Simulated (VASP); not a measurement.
# C (P6_3/mmc) in VASP: single point with r2SCAN

Aim: the single point of C with r2SCAN.

Program: VASP 6.6.1. These are calculated values, not measurements. Logs are shortened: lines on timing, memory, paths and dates and some standing lists are left out, and cuts for length are marked.

### Step 1. The cell of the first run

Symmetry: P6_3/mmc, No. 194, hexagonal system. Conventional cell: a = 2.447 Å, b = 2.447 Å, c = 8.694 Å, α = 90.00°, β = 90.00°, γ = 120.00°. Within 2.0 Å of C (site symmetry 3m) lie 4 C at 1.51 to 1.62 Å. C (site symmetry 3m) has 4 C at 1.51 to 1.64 Å within 2.0 Å.

### Step 2. Single point, r2SCAN (strain -0.025 along x and y, +0.050 along z)

File POSCAR:

```
C
1.0
    2.4470936931      0.0000000000      0.0000000000
   -1.2235468465      2.1192453036      0.0000000000
    0.0000000000      0.0000000000      8.6943408560
C
8
Direct
    0.0000000000      0.0000000000      0.0929334757
    0.0000000000      0.0000000000      0.5929334757
    0.0000000000      0.0000000000      0.4070665243
    0.0000000000      0.0000000000      0.9070665243
    0.3333333333      0.6666666667      0.1554962089
    0.6666666667      0.3333333333      0.6554962089
    0.3333333333      0.6666666667      0.3445037911
    0.6666666667      0.3333333333      0.8445037911
```

File INCAR.step1:

```
SYSTEM = C
PREC = Accurate
ENCUT = 1430
ISMEAR = 0
SIGMA = 0.05
LREAL = .FALSE.
LASPH = .TRUE.
NELM = 120
NBANDS = 26
GGA = PE
ALGO = Normal
EDIFF = 1E-5
LWAVE = .TRUE.
LCHARG = .FALSE.
GGA_COMPAT = .FALSE.
```

File INCAR.step2:

```
SYSTEM = C
PREC = Accurate
ENCUT = 1430
EDIFF = 1E-6
ISMEAR = 0
SIGMA = 0.05
LREAL = .FALSE.
LASPH = .TRUE.
NELM = 120
ALGO = Normal
ISIF = 2
LWAVE = .FALSE.
LCHARG = .FALSE.
METAGGA = R2SCAN
LMIXTAU = .TRUE.
NBANDS = 26
ISTART = 1
GGA_COMPAT = .FALSE.
```

File KPOINTS:

```
Automatic mesh
0
G
  12 12 4
  0 0 0
```

Potentials or basis: VASP PAW PBE potentials, release 64 (C_h).

Command:

```
cat potpaw_PBE.64/C_h/POTCAR > POTCAR
cp INCAR.step1 INCAR
mpirun -np 1 vasp_std > vasp.out
cp INCAR.step2 INCAR
mpirun -np 1 vasp_std > vasp.out
```

OUTCAR:

```text
SYSTEM = C
   PREC = Accurate
   ENCUT = 1430
   EDIFF = 1E-6
   ISMEAR = 0
   LREAL = .FALSE.
   LASPH = .TRUE.
   NELM = 120
   ISIF = 2
   METAGGA = R2SCAN
   ISTART = 1

 ion  position               nearest neighbor table
   1  0.000  0.000  0.093-   5 1.51   5 1.51   5 1.51
   2  0.000  0.000  0.593-   6 1.51   6 1.51   6 1.51
   3  0.000  0.000  0.407-   7 1.51   7 1.51   7 1.51
   4  0.000  0.000  0.907-   8 1.51   8 1.51   8 1.51
   5  0.333  0.667  0.155-   1 1.51   1 1.51   1 1.51
   6  0.667  0.333  0.655-   2 1.51   2 1.51   2 1.51
   7  0.333  0.667  0.345-   3 1.51   3 1.51   3 1.51
   8  0.667  0.333  0.845-   4 1.51   4 1.51   4 1.51

  LATTYP: Found a hexagonal cell.
 ALAT       =     2.4470936931
 C/A-ratio  =     3.5529252029

  Lattice vectors:

 A1 = (   2.4470936931,   0.0000000000,   0.0000000000)
 A2 = (  -1.2235468465,   2.1192453036,   0.0000000000)
 A3 = (   0.0000000000,   0.0000000000,   8.6943408560)

Analysis of symmetry for initial positions (statically):
=====================================================================
 Subroutine PRICEL returns:
 Original cell was already a primitive cell.

 Routine SETGRP: Setting up the symmetry group for a
 hexagonal supercell.

 Subroutine GETGRP returns: Found 24 space group operations
 (whereof 12 operations were pure point group operations)
 out of a pool of 24 trial point group operations.

The static configuration has the point symmetry D_3d.
 The point group associated with its full space group is D_6h.

Analysis of symmetry for dynamics (positions and initial velocities):
=====================================================================
 Subroutine PRICEL returns:
 Original cell was already a primitive cell.

 Routine SETGRP: Setting up the symmetry group for a
 hexagonal supercell.

 Subroutine GETGRP returns: Found 24 space group operations
 (whereof 12 operations were pure point group operations)
 out of a pool of 24 trial point group operations.

The dynamic configuration has the point symmetry D_3d.
 The point group associated with its full space group is D_6h.

 Subroutine INISYM returns: Found 24 space group operations
 (whereof 12 operations are pure point group operations),
 and found     1 'primitive' translations

----------------------------------------------------------------------------------------

                                     Primitive cell

  volume of cell :      45.0888

  direct lattice vectors                    reciprocal lattice vectors
     2.447093693  0.000000000  0.000000000     0.408648023  0.235933046  0.000000000
    -1.223546846  2.119245304  0.000000000     0.000000000  0.471866092  0.000000000
     0.000000000  0.000000000  8.694340856     0.000000000  0.000000000  0.115017345

  length of vectors
     2.447093693  2.447093693  8.694340856     0.471866092  0.471866092  0.115017345

  position of ions in fractional coordinates (direct lattice)
     0.000000000  0.000000000  0.092933476
     0.000000000  0.000000000  0.592933476
     0.000000000  0.000000000  0.407066524
     0.000000000  0.000000000  0.907066524
     0.333333333  0.666666667  0.155496209
     0.666666667  0.333333333  0.655496209
     0.333333333  0.666666667  0.344503791
     0.666666667  0.333333333  0.844503791

  ion indices of the primitive-cell ions
   primitive index   ion index
                 1           1
                 2           2
                 3           3
                 4           4
                 5           5
                 6           6
                 7           7
                 8           8

----------------------------------------------------------------------------------------

 KPOINTS: Automatic mesh

Automatic generation of k-mesh.
 Grid dimensions read from file:
 generate k-points for:   12   12    4

 Generating k-lattice:

  Cartesian coordinates                     Fractional coordinates (reciprocal lattice)
     0.034054002  0.019661087  0.000000000     0.083333333  0.000000000  0.000000000
     0.000000000  0.039322174  0.000000000     0.000000000  0.083333333  0.000000000
     0.000000000  0.000000000  0.028754336     0.000000000  0.000000000  0.250000000

  Length of vectors
     0.039322174  0.039322174  0.028754336

  Shift w.r.t. Gamma in fractional coordinates (k-lattice)
     0.000000000  0.000000000  0.000000000

 Subroutine IBZKPT returns following result:
 ===========================================

 Found     57 irreducible k-points:

 Following reciprocal coordinates:
            Coordinates               Weight
  0.000000  0.000000  0.000000      1.000000
  0.083333  0.000000  0.000000      6.000000
  0.166667 -0.000000  0.000000      6.000000
  0.250000 -0.000000  0.000000      6.000000
  0.333333 -0.000000  0.000000      6.000000
  0.416667  0.000000  0.000000      6.000000
[... 16 lines left out ...]
  0.250000 -0.000000  0.250000     12.000000
  0.333333 -0.000000  0.250000     12.000000
 [... further k-points ...]
   k-points           NKPTS =     57   k-points in BZ     NKDIM =     57   number of bands    NBANDS=     26
   number of dos      NEDOS =    301   number of ions     NIONS =      8
   total plane-waves  NPLWV =  97200
   dimension x,y,z NGX =    30 NGY =   30 NGZ =  108
   dimension x,y,z NGXF=    60 NGYF=   60 NGZF=  216
   ions per type =               8
   NGX,Y,Z   is equivalent  to a cutoff of  20.38, 20.38, 20.65 a.u.
   NGXF,Y,Z  is equivalent  to a cutoff of  40.76, 40.76, 41.30 a.u.
 SYSTEM =  C
   PREC   = accura    normal or accurate (medium, high low for compatibility)
   ISTART =      1    job   : 0-new  1-cont  2-samecut
   ICHARG =      0    charge: 1-file 2-atom 10-const
   ISPIN  =      1    spin polarized calculation?
   LNONCOLLINEAR =      F non collinear calculations
   LSORBIT =      F    spin-orbit coupling
   LASPH  =      T    aspherical Exc in radial PAW
   ENCUT  = 1430.0 eV 105.10 Ry   10.25 a.u.   7.55  7.55 26.81*2*pi/ulx,y,z
   NELM   =    120;   NELMIN=  2; NELMDL=  0     # of ELM steps
   EDIFF  = 0.1E-05   stopping-criterion for ELM
   LREAL  =      F    real-space projection
   EDIFFG = 0.1E-04   stopping-criterion for IOM
   NSW    =      0    number of steps for IOM
   IBRION =     -1    ionic relax: 0-MD 1-quasi-New 2-CG
   NFREE  =      0    steps in history (QN), initial steepest desc. (CG)
   ISIF   =      2    stress and relaxation
   ISYM   =      2    0-nonsym 1-usesym 2-fastsym
   POTIM  = 0.5000    time-step for ionic-motion
   TEBEG  =    0.0;   TEEND  =   0.0 temperature during run
   PSTRESS=    0.0 pullay stress
   NELECT =      32.0000    total number of electrons
   NUPDOWN=      -1.0000    fix difference up-down
   EMIN   =  10.00;   EMAX   =-10.00  energy-range for DOS
   EFERMI =   0.00;   METHOD = LEGACY
   ISMEAR =     0;   SIGMA  =   0.05  broadening in eV -4-tet -1-fermi 0-gaus
   EFERMI_NEDOS =   21; number of points for ismear=-14 and -15
   IALGO  =     38    algorithm
   IMIX   =      4    mixing-type and parameters
     AMIX     =   0.40;   BMIX     =  1.00
     AMIX_MAG =   1.60;   BMIX_MAG =  1.00
  volume/ion in A,a.u.               =       5.64        38.03
  Fermi-wavevector in a.u.,A,eV,Ry     =   1.460277  2.759524 29.013196  2.132410
  Thomas-Fermi vector in A             =   2.576746
   LORBIT       =      0    0 simple, 1 ext, 2 COOP (PROOUT), +10 PAW based schemes
   METAGGA = R2SCAN    functional components
   LHFCALC =     F    Hartree Fock is set to
   AEXX    =    0.0000 exact exchange contribution
   IVDW    =     0    specifies the selected vdW correction
   LEPSILON=     F    determine dielectric tensor
   LRPA    =     F    only Hartree local field effects (RPA)
 non-spin polarized calculation
 Gauss-broadening in eV      SIGMA  =   0.05
  energy-cutoff  :     1430.00
  volume of cell :       45.09
 maximum number of plane-waves:      5582
   NGX = 15   NGY = 15   NGZ = 53

 number of electron      32.0000000 magnetization

 Free energy of the ion-electron system (eV)
  ---------------------------------------------------
  ext. energy  EPLUGINS =         0.00000000
  ---------------------------------------------------
  free energy    TOTEN  =       -78.17541419 eV

  energy without entropy =      -78.17541419  energy(sigma->0) =      -78.17541419

 E-fermi :  11.4237     XC(G=0): -14.3018

 val. band max:       11.1692180084   @ k =   0.0000   0.0000   0.0000
 cond. band min:      14.8900473901   @ k =   0.0000   0.0000   0.0000
 fundamental gap:      3.7208293818
 Fermi energy:        11.4236882000

 k-point     1 :       0.0000    0.0000    0.0000
  band No.  band energies     occupation
      1     -11.7957      2.00000
      2     -10.2862      2.00000
      3     -10.1641      2.00000
      4      -6.9689      2.00000
      5      -3.0066      2.00000
      6       3.0348      2.00000
[... 18 lines left out ...]
     25      20.4826      0.00000
     26      20.8984      0.00000

 k-point     2 :       0.0833    0.0000    0.0000
  band No.  band energies     occupation
      1     -11.6058      2.00000
      2     -10.0990      2.00000
      3      -9.9776      2.00000
      4      -6.7957      2.00000
      5      -2.8249      2.00000
      6       3.1635      2.00000
[... 18 lines left out ...]
     25      20.7997      0.00000
     26      21.2353      0.00000

 k-point     3 :       0.1667   -0.0000    0.0000
  band No.  band energies     occupation
      1     -11.0378      2.00000
      2      -9.5394      2.00000
      3      -9.4204      2.00000
      4      -6.2781      2.00000
      5      -2.2902      2.00000
      6       3.5146      2.00000
[... 572 lines left out ...]
 k-point    23 :       0.2500   -0.0000    0.2500
  band No.  band energies     occupation
      1     -10.0003      2.00000
      2      -9.2246      2.00000
      3      -7.7290      2.00000
      4      -5.8778      2.00000
      5      -0.8399      2.00000
      6       2.1667      2.00000
[... 18 lines left out ...]
     25      21.9726      0.00000
     26      23.8436      0.00000

 k-point    24 :       0.3333   -0.0000    0.2500
  band No.  band energies     occupation
      1      -8.7064      2.00000
      2      -7.9438      2.00000
      3      -6.4814      2.00000
      4      -4.6883      2.00000
      5      -0.3368      2.00000
      6       0.6214      2.00000
[... 18 lines left out ...]
     25      22.6676      0.00000
     26      22.9289      0.00000

 [... further k-points ...]

------------------------ aborting loop because EDIFF is reached ----------------------------------------

  FORCE on cell =-STRESS in cart. coord.  units (eV):
  Direction    XX          YY          ZZ          XY          YZ          ZX
  --------------------------------------------------------------------------------------
  -------------------------------------------------------------------------------------
  Total        9.2960557      9.2960557    -15.8068234      0.0000000      0.0000000      0.0000000
  in kB      330.3245168    330.3245168   -561.6770693      0.0000000      0.0000000      0.0000000
  external PRESSURE =      32.9906548 kB  Pullay stress =       0.0000000 kB

 VOLUME and BASIS-vectors are now :
 -----------------------------------------------------------------------------
  energy-cutoff  :     1430.00
  volume of cell :       45.09
      direct lattice vectors                 reciprocal lattice vectors
     2.447093693  0.000000000  0.000000000     0.408648023  0.235933046  0.000000000
    -1.223546846  2.119245304  0.000000000     0.000000000  0.471866092  0.000000000
     0.000000000  0.000000000  8.694340856     0.000000000  0.000000000  0.115017345

 POSITION                                       TOTAL-FORCE (eV/Angst)
 -----------------------------------------------------------------------------------
      0.00000      0.00000      0.80800        -0.000000      0.000000      0.244109
      0.00000      0.00000      5.15517         0.000000     -0.000000      0.244109
      0.00000      0.00000      3.53918        -0.000000      0.000000     -0.244109
      0.00000      0.00000      7.88635         0.000000     -0.000000     -0.244109
     -0.00000      1.41283      1.35194        -0.000000     -0.000000     -0.174756
      1.22355      0.70642      5.69911         0.000000     -0.000000     -0.174756
     -0.00000      1.41283      2.99523         0.000000      0.000000      0.174756
      1.22355      0.70642      7.34240         0.000000     -0.000000      0.174756
 -----------------------------------------------------------------------------------
    total drift:                               -0.000000     -0.000000      0.000000

  FREE ENERGIE OF THE ION-ELECTRON SYSTEM (eV)
  ---------------------------------------------------
  free  energy   TOTEN  =       -78.1754141911 eV

  energy  without entropy=      -78.1754141911  energy(sigma->0) =      -78.17541419
```

Run time: 11 min. Hardware: 1 thread of Intel Xeon Platinum 8488C (Sapphire Rapids), shared host; peak memory 0.44 GiB.

Results:

```
Free energy            : -78.1754 eV
Pressure               : 3.3 GPa
Largest force          : 0.244 eV/Å
Band gap on the k mesh : 3.72 eV
```

Forces in eV/Å, atoms in the order of the input:
```
C    0.000  0.000  0.244
C    0.000  0.000  0.244
C    0.000  0.000 -0.244
C    0.000  0.000 -0.244
C    0.000  0.000 -0.175
C    0.000  0.000 -0.175
C    0.000  0.000  0.175
C    0.000  0.000  0.175
```

Caveat: the cell differs from its parent crystal (strain -0.025 along x and y, +0.050 along z); the stress differs along the axes, from -56 to 33 GPa; the PAW data sets were made with another functional, which shifts forces and pressure a little.
